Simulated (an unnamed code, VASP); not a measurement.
**HfN: VASP beside the unnamed code**

Contents of INCAR:

```
  PREC = Accurate
  ENCUT = 600
  EDIFF = 1E-7
  ISMEAR = 1
  SIGMA = 0.1
  LREAL = F
  LASPH = T
  NELM = 120
  ALGO = Normal
  ISIF = 3
  LWAVE = F
  LCHARG = F
  GGA = PE
  IBRION = 2
  NSW = 80
  EDIFFG = -0.005
  GGA_COMPAT = F
  NELMIN = 4
```

The input KPOINTS:

```
Automatic mesh
0
Gamma
  15 15 15
```

File POSCAR:

```
HfN
1.0
    0.0000000000      2.2558601000      2.2558601000
    2.2558601000      0.0000000000      2.2558601000
    2.2558601000      2.2558601000      0.0000000000
Hf N
1 1
Direct
    0.0000000000      0.0000000000      0.0000000000
    0.5000000000      0.5000000000      0.5000000000
```

Input for the unnamed code:

```yaml
crystal:
  lattice:
    - [0.0, 2.2558601, 2.2558601]
    - [2.2558601, 0.0, 2.2558601]
    - [2.2558601, 2.2558601, 0.0]
  atoms:
    - { symbol: Hf, position: [0.0, 0.0, 0.0] }
    - { symbol: "N", position: [0.5, 0.5, 0.5] }
basis:
  ecutwfc: 420
  xc_grid: 2
hamiltonian:
  xc: pbe
  pseudopotentials: { kind: paw, paw: { folder: soft_1 } }
kpoints:
  mp_grid: { grid: [15, 15, 15] }
scf:
  occupations: { method: methfessel_paxton, width: 0.1 }
  max_iter: 120
relax:
  f_tol: 0.005
  max_steps: 60
  cell: {}
output:
  forces: true
  stress: true
checkpoint:
  write: "../cell.run"
  compress: false
  write_wavefunctions: false
  write_every: 100000
```

Alike in both runs: task relaxation of cell and atoms; functional PBE; k mesh 15 × 15 × 15; occupations methfessel-paxton of order 1, width 0.1 eV; no spin polarisation.

|  | VASP | unnamed code |
| --- | --- | --- |
| version | VASP 6.6.1 | unnamed code |
| potentials or method | VASP PAW PBE potentials, release 64 (Hf_pv, N) | plane-wave PAW DFT |
| plane-wave cutoff (eV) | 600 | 420 |
| valence electrons in the cell | 15 | 31 |

```tsv
	VASP	unnamed code	unnamed code less VASP
relaxed volume (Å³/atom)	11.65	11.76	+0.107
relaxed length of the cell vector where the two differ most in proportion (Å)	3.206	3.216	+0.0098
```

VASP's potentials hold 15 valence electrons a cell and the unnamed code's 31, so a difference there can come from the potentials and not from the codes.

Spin-orbit coupling is off throughout.

How long it took:

|  | VASP | unnamed code |
| --- | --- | --- |
| wall time | not given | 7.3 s |
| run on | 1 core | 2 threads |
| processor | virtual AMD Turin | AMD EPYC 7R13 (Zen 3) |
| launch command | `mpirun -np 1 vasp_std > vasp.out` | `dft run input.yaml --threads 2 --pin off --max-ram 30146MiB --backend cpu --events-out ev --progress --plain --runs-dir out` |

Each time is that of a single run on a shared host, so it is rough. The unnamed code's time covers its whole relaxation, of 7 steps. The unnamed code was a development build.
